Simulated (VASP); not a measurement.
# C in VASP: further runs

C is run at these levels: LDA; tasks: single point.

Everything below comes from runs of VASP 6.6.1. Logs are shortened: lines on timing, memory, paths and dates and some standing lists are left out, and cuts for length are marked.

**1. The cell of the first run**

The cell holds a slab with vacuum, 2 atoms: a = 2.326 Å, b = 2.326 Å, c = 28.000 Å, α = 90.00°, β = 90.00°, γ = 120.00°.

**2. Single point, LDA**

Contents of INCAR:

```
SYSTEM = C
  PREC = Accurate
  ENCUT = 520
  EDIFF = 1E-6
  ISMEAR = 0
  SIGMA = 0.1
  LREAL = .FALSE.
  LASPH = .TRUE.
  NELM = 120
  ALGO = Normal
  ISIF = 2
  LWAVE = .FALSE.
  LCHARG = .FALSE.
  LDIPOL = .TRUE.
  IDIPOL = 3
  DIPOL = 0.5 0.5 0.500
  NBANDS = 11
  GGA_COMPAT = .FALSE.
  NELMDL = -8
```

Contents of KPOINTS:

```
regular mesh
0
G
  21 21 1
  0 0 0
```

Contents of POSCAR:

```
C
1.0
    2.3260000000      0.0000000000      0.0000000000
   -1.1630000000      2.0143750892      0.0000000000
    0.0000000000      0.0000000000     28.0000000000
C
2
Direct
    0.3333333333      0.6666666667      0.5051071429
    0.6666666667      0.3333333333      0.4948928571
```

Potentials or basis: VASP PAW LDA potentials, release 64 (C).

The run is started by

```bash
cat potpaw_LDA.64/C/POTCAR > POTCAR
mpirun -np 1 vasp_std > vasp.out
```

OUTCAR:

```text
SYSTEM = C
   PREC = Accurate
   ENCUT = 520
   EDIFF = 1E-6
   ISMEAR = 0
   LREAL = .FALSE.
   LASPH = .TRUE.
   NELM = 120
   ISIF = 2
   NELMDL = -8

 ion  position               nearest neighbor table
   1  0.333  0.667  0.505-   2 1.37   2 1.37   2 1.37
   2  0.667  0.333  0.495-   1 1.37   1 1.37   1 1.37

  LATTYP: Found a hexagonal cell.
 ALAT       =     2.3260000000
 C/A-ratio  =    12.0378331900

  Lattice vectors:

 A1 = (   2.3260000000,   0.0000000000,   0.0000000000)
 A2 = (  -1.1630000000,   2.0143750892,   0.0000000000)
 A3 = (   0.0000000000,   0.0000000000,  28.0000000000)

Analysis of symmetry for initial positions (statically):
=====================================================================
 Subroutine PRICEL returns:
 Original cell was already a primitive cell.

 Routine SETGRP: Setting up the symmetry group for a
 hexagonal supercell.

 Subroutine GETGRP returns: Found 12 space group operations
 (whereof 12 operations were pure point group operations)
 out of a pool of 24 trial point group operations.

The static configuration has the point symmetry D_3d.

Analysis of symmetry for dynamics (positions and initial velocities):
=====================================================================
 Subroutine PRICEL returns:
 Original cell was already a primitive cell.

 Routine SETGRP: Setting up the symmetry group for a
 hexagonal supercell.

 Subroutine GETGRP returns: Found 12 space group operations
 (whereof 12 operations were pure point group operations)
 out of a pool of 24 trial point group operations.

The dynamic configuration has the point symmetry D_3d.

 Subroutine INISYM returns: Found 12 space group operations
 (whereof 12 operations are pure point group operations),
 and found     1 'primitive' translations

----------------------------------------------------------------------------------------

                                     Primitive cell

  volume of cell :     131.1922

  direct lattice vectors                    reciprocal lattice vectors
     2.326000000  0.000000000  0.000000000     0.429922614  0.248215937  0.000000000
    -1.163000000  2.014375089  0.000000000     0.000000000  0.496431874  0.000000000
     0.000000000  0.000000000 28.000000000     0.000000000  0.000000000  0.035714286

  length of vectors
     2.326000000  2.326000000 28.000000000     0.496431874  0.496431874  0.035714286

  position of ions in fractional coordinates (direct lattice)
     0.333333333  0.666666667  0.505107143
     0.666666667  0.333333333  0.494892857

  ion indices of the primitive-cell ions
   primitive index   ion index
                 1           1
                 2           2

----------------------------------------------------------------------------------------

 KPOINTS: regular mesh

Automatic generation of k-mesh.
 Grid dimensions read from file:
 generate k-points for:   21   21    1

 Generating k-lattice:

  Cartesian coordinates                     Fractional coordinates (reciprocal lattice)
     0.020472505  0.011819807  0.000000000     0.047619048 -0.000000000  0.000000000
     0.000000000  0.023639613  0.000000000     0.000000000  0.047619048  0.000000000
     0.000000000  0.000000000  0.035714286     0.000000000  0.000000000  1.000000000

  Length of vectors
     0.023639613  0.023639613  0.035714286

  Shift w.r.t. Gamma in fractional coordinates (k-lattice)
     0.000000000  0.000000000  0.000000000

 Subroutine IBZKPT returns following result:
 ===========================================

 Found     48 irreducible k-points:

 Following reciprocal coordinates:
            Coordinates               Weight
  0.000000  0.000000  0.000000      1.000000
  0.047619  0.000000  0.000000      6.000000
  0.095238  0.000000  0.000000      6.000000
  0.142857  0.000000  0.000000      6.000000
  0.190476  0.000000  0.000000      6.000000
  0.238095  0.000000  0.000000      6.000000
[... 16 lines left out ...]
  0.142857  0.095238  0.000000     12.000000
  0.190476  0.095238  0.000000     12.000000
 [... further k-points ...]
   k-points           NKPTS =     48   k-points in BZ     NKDIM =     48   number of bands    NBANDS=     11
   number of dos      NEDOS =    301   number of ions     NIONS =      2
   total plane-waves  NPLWV =  68040
   dimension x,y,z NGX =    18 NGY =   18 NGZ =  210
   dimension x,y,z NGXF=    36 NGYF=   36 NGZF=  420
   ions per type =               2
   NGX,Y,Z   is equivalent  to a cutoff of  12.87, 12.87, 12.47 a.u.
   NGXF,Y,Z  is equivalent  to a cutoff of  25.73, 25.73, 24.94 a.u.
 SYSTEM =  C
   PREC   = accura    normal or accurate (medium, high low for compatibility)
   ISTART =      0    job   : 0-new  1-cont  2-samecut
   ICHARG =      2    charge: 1-file 2-atom 10-const
   ISPIN  =      1    spin polarized calculation?
   LNONCOLLINEAR =      F non collinear calculations
   LSORBIT =      F    spin-orbit coupling
   LASPH  =      T    aspherical Exc in radial PAW
   ENCUT  =  520.0 eV  38.22 Ry    6.18 a.u.   4.32  4.32 52.06*2*pi/ulx,y,z
   NELM   =    120;   NELMIN=  2; NELMDL= -8     # of ELM steps
   EDIFF  = 0.1E-05   stopping-criterion for ELM
   LREAL  =      F    real-space projection
   EDIFFG = 0.1E-04   stopping-criterion for IOM
   NSW    =      0    number of steps for IOM
   IBRION =     -1    ionic relax: 0-MD 1-quasi-New 2-CG
   NFREE  =      0    steps in history (QN), initial steepest desc. (CG)
   ISIF   =      2    stress and relaxation
   ISYM   =      2    0-nonsym 1-usesym 2-fastsym
   POTIM  = 0.5000    time-step for ionic-motion
   TEBEG  =    0.0;   TEEND  =   0.0 temperature during run
   PSTRESS=    0.0 pullay stress
   NELECT =       8.0000    total number of electrons
   NUPDOWN=      -1.0000    fix difference up-down
   EMIN   =  10.00;   EMAX   =-10.00  energy-range for DOS
   EFERMI =   0.00;   METHOD = LEGACY
   ISMEAR =     0;   SIGMA  =   0.10  broadening in eV -4-tet -1-fermi 0-gaus
   EFERMI_NEDOS =   21; number of points for ismear=-14 and -15
   IALGO  =     38    algorithm
   IMIX   =      4    mixing-type and parameters
     AMIX     =   0.40;   BMIX     =  1.00
     AMIX_MAG =   1.60;   BMIX_MAG =  1.00
  volume/ion in A,a.u.               =      65.60       442.66
  Fermi-wavevector in a.u.,A,eV,Ry     =   0.644370  1.217683  5.649316  0.415213
  Thomas-Fermi vector in A             =   1.711676
   LORBIT       =      0    0 simple, 1 ext, 2 COOP (PROOUT), +10 PAW based schemes
   GGA     = CA    functional components
   LHFCALC =     F    Hartree Fock is set to
   AEXX    =    0.0000 exact exchange contribution
   IVDW    =     0    specifies the selected vdW correction
   LEPSILON=     F    determine dielectric tensor
   LRPA    =     F    only Hartree local field effects (RPA)
 non-spin polarized calculation
 Gauss-broadening in eV      SIGMA  =   0.10
  energy-cutoff  :      520.00
  volume of cell :      131.19
 maximum number of plane-waves:      3639
 NGX is ok and might be reduce to    18

 dipolmoment           0.000000      0.000000      0.000000 electrons x Angstroem

 number of electron       8.0000001 magnetization

 dipolmoment           0.000000      0.000000     -0.000000 electrons x Angstroem

 Free energy of the ion-electron system (eV)
  ---------------------------------------------------
  ext. energy  EPLUGINS =         0.00000000
  ---------------------------------------------------
  free energy    TOTEN  =       -19.09974152 eV

  energy without entropy =      -19.09922979  energy(sigma->0) =      -19.09948566

 E-fermi :  -3.0007     XC(G=0):  -1.6662

 val. band max:       -3.0007155037   @ k =   0.3333   0.3333   0.0000
 cond. band min:      -3.0007154996   @ k =   0.3333   0.3333   0.0000
 fundamental gap:      0.0000000041
 Fermi energy:        -3.0007155015

 k-point     1 :       0.0000    0.0000    0.0000
  band No.  band energies     occupation
      1     -23.4144      2.00000
      2     -11.5536      2.00000
      3      -4.9768      2.00000
      4      -4.9768      2.00000
      5      -0.6352      0.00000
      6       0.9506      0.00000
      7       1.1866      0.00000
      8       1.5774      0.00000
      9       1.7264      0.00000
     10       2.5655      0.00000
     11       2.7456      0.00000

 k-point     2 :       0.0476    0.0000    0.0000
  band No.  band energies     occupation
      1     -23.3547      2.00000
      2     -11.4840      2.00000
      3      -5.2210      2.00000
      4      -5.1182      2.00000
      5      -0.5635      0.00000
      6       1.0340      0.00000
      7       1.2704      0.00000
      8       1.6612      0.00000
      9       1.8085      0.00000
     10       2.6490      0.00000
     11       2.8250      0.00000

 k-point     3 :       0.0952    0.0000    0.0000
  band No.  band energies     occupation
      1     -23.1757      2.00000
      2     -11.2770      2.00000
      3      -5.9048      2.00000
      4      -5.5024      2.00000
      5      -0.3507      0.00000
      6       1.2836      0.00000
      7       1.5218      0.00000
      8       1.9123      0.00000
      9       2.0543      0.00000
     10       2.8995      0.00000
     11       3.0614      0.00000
[... 267 lines left out ...]
 k-point    23 :       0.1429    0.0952    0.0000
  band No.  band energies     occupation
      1     -22.2846      2.00000
      2     -10.3206      2.00000
      3      -8.2273      2.00000
      4      -7.2693      2.00000
      5       0.6271      0.00000
      6       2.5252      0.00000
      7       2.7758      0.00000
      8       3.1657      0.00000
      9       3.2560      0.00000
     10       4.1466      0.00000
     11       4.1636      0.00000

 k-point    24 :       0.1905    0.0952    0.0000
  band No.  band energies     occupation
      1     -21.7534      2.00000
      2     -10.1308      2.00000
      3      -9.0352      2.00000
      4      -7.9227      2.00000
      5       1.0741      0.00000
      6       3.2639      0.00000
      7       3.5192      0.00000
      8       3.8951      0.00000
      9       3.9220      0.00000
     10       4.6476      0.00000
     11       4.8950      0.00000

 [... further k-points ...]

------------------------ aborting loop because EDIFF is reached ----------------------------------------

 vacuum level on the upper side and lower side of the slab       (xc-potential included)        -0.009        -0.009

  FORCE on cell =-STRESS in cart. coord.  units (eV):
  Direction    XX          YY          ZZ          XY          YZ          ZX
  --------------------------------------------------------------------------------------
  -------------------------------------------------------------------------------------
  Total        7.1627493      7.1627493     -1.4193871      0.0000000     -0.0000000      0.0000000
  in kB       87.4746568     87.4746568    -17.3341819      0.0000000     -0.0000000      0.0000000
  external PRESSURE =      52.5383772 kB  Pullay stress =       0.0000000 kB

 VOLUME and BASIS-vectors are now :
 -----------------------------------------------------------------------------
  energy-cutoff  :      520.00
  volume of cell :      131.19
      direct lattice vectors                 reciprocal lattice vectors
     2.326000000  0.000000000  0.000000000     0.429922614  0.248215937  0.000000000
    -1.163000000  2.014375089  0.000000000     0.000000000  0.496431874  0.000000000
     0.000000000  0.000000000 28.000000000     0.000000000  0.000000000  0.035714286

 POSITION                                       TOTAL-FORCE (eV/Angst)
 -----------------------------------------------------------------------------------
     -0.00000      1.34292     14.14300        -0.000000      0.000000     -4.903627
      1.16300      0.67146     13.85700         0.000000      0.000000      4.903627
 -----------------------------------------------------------------------------------
    total drift:                               -0.000000      0.000000     -0.000000

  FREE ENERGIE OF THE ION-ELECTRON SYSTEM (eV)
  ---------------------------------------------------
  free  energy   TOTEN  =       -19.0997415236 eV

  energy  without entropy=      -19.0992297870  energy(sigma->0) =      -19.09948566

 vacuum level on the upper side and lower side of the slab         1.164         1.164
```

Wall time 2.5 min (1 thread of Intel Xeon 8481C, shared host); peak memory 0.22 GiB.

Results:

* Free energy: -19.0997 eV
* Largest force: 4.904 eV/Å
* Band gap on the k mesh: zero (filled and empty bands touch)

Forces in eV/Å, atoms in the order of the input:
```
C    0.000  0.000 -4.904
C    0.000  0.000  4.904
```

**3. Single point, LDA**

Contents of INCAR:

```
ALGO = Normal
DIPOL = 0.5 0.5 0.500
EDIFF = 1E-6
ENCUT = 520
GGA_COMPAT = False
IDIPOL = 3
ISIF = 2
ISMEAR = 0
LASPH = True
LCHARG = False
LDIPOL = True
LREAL = False
LWAVE = False
NBANDS = 11
NELM = 120
NELMDL = -8
PREC = Accurate
SIGMA = 0.1
```

Contents of KPOINTS:

```
k-points
0
Gamma
  21 21 1
```

Contents of POSCAR:

```
C
1.0
    2.3260000000      0.0000000000      0.0000000000
   -1.1630000000      2.0143750892      0.0000000000
    0.0000000000      0.0000000000     28.0000000000
C
2
Direct
    0.3333333333      0.6666666667      0.5076607143
    0.6666666667      0.3333333333      0.4923392857
```

Potentials or basis: VASP PAW LDA potentials, release 64 (C).

The run is started by

```bash
cat potpaw_LDA.64/C/POTCAR > POTCAR
mpirun -np 1 vasp_std > vasp.out
```

OUTCAR:

```text
EDIFF = 1E-6
   ENCUT = 520
   ISIF = 2
   ISMEAR = 0
   LASPH = True
   LREAL = False
   NELM = 120
   NELMDL = -8
   PREC = Accurate

 ion  position               nearest neighbor table
   1  0.333  0.667  0.508-   2 1.41   2 1.41   2 1.41
   2  0.667  0.333  0.492-   1 1.41   1 1.41   1 1.41

  LATTYP: Found a hexagonal cell.
 ALAT       =     2.3260000000
 C/A-ratio  =    12.0378331900

  Lattice vectors:

 A1 = (   2.3260000000,   0.0000000000,   0.0000000000)
 A2 = (  -1.1630000000,   2.0143750892,   0.0000000000)
 A3 = (   0.0000000000,   0.0000000000,  28.0000000000)

Analysis of symmetry for initial positions (statically):
=====================================================================
 Subroutine PRICEL returns:
 Original cell was already a primitive cell.

 Routine SETGRP: Setting up the symmetry group for a
 hexagonal supercell.

 Subroutine GETGRP returns: Found 12 space group operations
 (whereof 12 operations were pure point group operations)
 out of a pool of 24 trial point group operations.

The static configuration has the point symmetry D_3d.

Analysis of symmetry for dynamics (positions and initial velocities):
[... 181 lines left out ...]
     11       2.5872      0.00000
[... 309 lines left out ...]
 k-point    24 :       0.1905    0.0952    0.0000
  band No.  band energies     occupation
      1     -21.4550      2.00000
      2      -9.9017      2.00000
      3      -8.4479      2.00000
      4      -7.0518      2.00000
      5      -0.1095      0.00000
      6       3.2629      0.00000
      7       3.4943      0.00000
      8       3.7815      0.00000
      9       3.9258      0.00000
     10       4.5479      0.00000
     11       4.9100      0.00000

 [... further k-points ...]

------------------------ aborting loop because EDIFF is reached ----------------------------------------

 vacuum level on the upper side and lower side of the slab       (xc-potential included)        -0.009        -0.009

  FORCE on cell =-STRESS in cart. coord.  units (eV):
  Direction    XX          YY          ZZ          XY          YZ          ZX
  --------------------------------------------------------------------------------------
  -------------------------------------------------------------------------------------
  Total        6.6078138      6.6078138     -3.3029516      0.0000000      0.0000000     -0.0000000
  in kB       80.6975393     80.6975393    -40.3371032      0.0000000      0.0000000     -0.0000000
  external PRESSURE =      40.3526585 kB  Pullay stress =       0.0000000 kB

 VOLUME and BASIS-vectors are now :
 -----------------------------------------------------------------------------
  energy-cutoff  :      520.00
  volume of cell :      131.19
      direct lattice vectors                 reciprocal lattice vectors
     2.326000000  0.000000000  0.000000000     0.429922614  0.248215937  0.000000000
    -1.163000000  2.014375089  0.000000000     0.000000000  0.496431874  0.000000000
     0.000000000  0.000000000 28.000000000     0.000000000  0.000000000  0.035714286

 POSITION                                       TOTAL-FORCE (eV/Angst)
 -----------------------------------------------------------------------------------
     -0.00000      1.34292     14.21450         0.000000      0.000000     -7.661267
      1.16300      0.67146     13.78550        -0.000000      0.000000      7.661267
 -----------------------------------------------------------------------------------
    total drift:                                0.000000      0.000000     -0.000000

  FREE ENERGIE OF THE ION-ELECTRON SYSTEM (eV)
  ---------------------------------------------------
  free  energy   TOTEN  =       -18.2036530222 eV

  energy  without entropy=      -18.2031412856  energy(sigma->0) =      -18.20339715

 vacuum level on the upper side and lower side of the slab         1.170         1.170
```

stdout:

```text
POSCAR found type information on POSCAR C
 POSCAR found :  1 types and       2 ions
 scaLAPACK will be used
 LDA part: xc-table for (Slater(with rela. corr.)+CA(PZ))
 , standard interpolation
 POSCAR, INCAR and KPOINTS ok, starting setup
 FFT: planning ... GRIDC
 FFT: planning ... GRID_SOFT
 FFT: planning ... GRID
 WAVECAR not read
 entering main loop
```

It took 3.3 min on 1 thread of Intel Xeon 8481C, shared host; peak memory 0.22 GiB.

Results:

| Quantity | Value |
| --- | --- |
| Free energy | -18.2037 eV |
| Largest force | 7.661 eV/Å |
| Band gap on the k mesh | zero (filled and empty bands touch) |

Forces on the atoms (eV/Å):
```
C    0.000  0.000 -7.661
C    0.000  0.000  7.661
```

**4. Single point, LDA**

This run uses another cell than the first one.

Contents of INCAR:

```
SYSTEM = C
ALGO = Normal ; DIPOL = 0.5 0.5 0.500
EDIFF = 1E-6 ; ENCUT = 520
GGA_COMPAT = .False. ; IDIPOL = 3
ISIF = 2 ; ISMEAR = 0
LASPH = .True. ; LCHARG = .False.
LDIPOL = .True. ; LREAL = .False.
LWAVE = .False. ; NBANDS = 11
NELM = 120 ; NELMDL = -8
PREC = Accurate ; SIGMA = 0.1
```

Contents of KPOINTS:

```
k-points
0
Gamma
  21 21 1
  0 0 0
```

Contents of POSCAR:

```
C
1.0
    2.5770000000      0.0000000000      0.0000000000
   -1.2885000000      2.2317474656      0.0000000000
    0.0000000000      0.0000000000     28.0000000000
C
2
Direct
    0.3333333333      0.6666666667      0.5025535714
    0.6666666667      0.3333333333      0.4974464286
```

The run is started by

```bash
cat potpaw_LDA.64/C/POTCAR > POTCAR
mpirun -np 1 vasp_std > vasp.out
```

It used 110 s of CPU time on 1 thread of Intel Xeon 8481C (shared host).

Results (log left out):

```yaml
Free_energy: -19.6540 eV
Largest_force: 2.486 eV/Å
Band_gap_on_the_k_mesh: zero (filled and empty bands touch)
```

Forces in eV/Å, atoms in the order of the input:
```
C    0.000  0.000 -2.486
C    0.000  0.000  2.486
```

Levels at points of the mesh, in eV from the Fermi level:
| k point | band 1 | band 2 | band 3 | band 4 | band 5 | band 6 | band 7 | band 8 |
| --- | --- | --- | --- | --- | --- | --- | --- | --- |
| (0.00, 0.00, 0.00) | -18.18 | -6.71 | -2.86 | -2.86 | 3.70 | 4.74 | 4.96 | 5.34 |

**5. Summary**

```csv
cell,gap on the mesh (eV),largest force (eV/Å)
"a = 2.326, b = 2.326, c = 28.000 Å, angles 90.0, 90.0, 120.0°, 2 atoms, atomic positions A",none,4.90
"a = 2.326, b = 2.326, c = 28.000 Å, angles 90.0, 90.0, 120.0°, 2 atoms, atomic positions B",none,7.66
"a = 2.577, b = 2.577, c = 28.000 Å, angles 90.0, 90.0, 120.0°, 2 atoms, atomic positions C",none,2.49
```

Alike in all rows: task single point; level LDA; potentials or basis VASP PAW LDA potentials, release 64 (C); no spin polarisation; k mesh 21 × 21 × 1; cutoff (eV) 520; smearing gaussian 0.1 eV.

Total energies depend on the potentials used, so only differences within one code and one set of settings carry meaning.
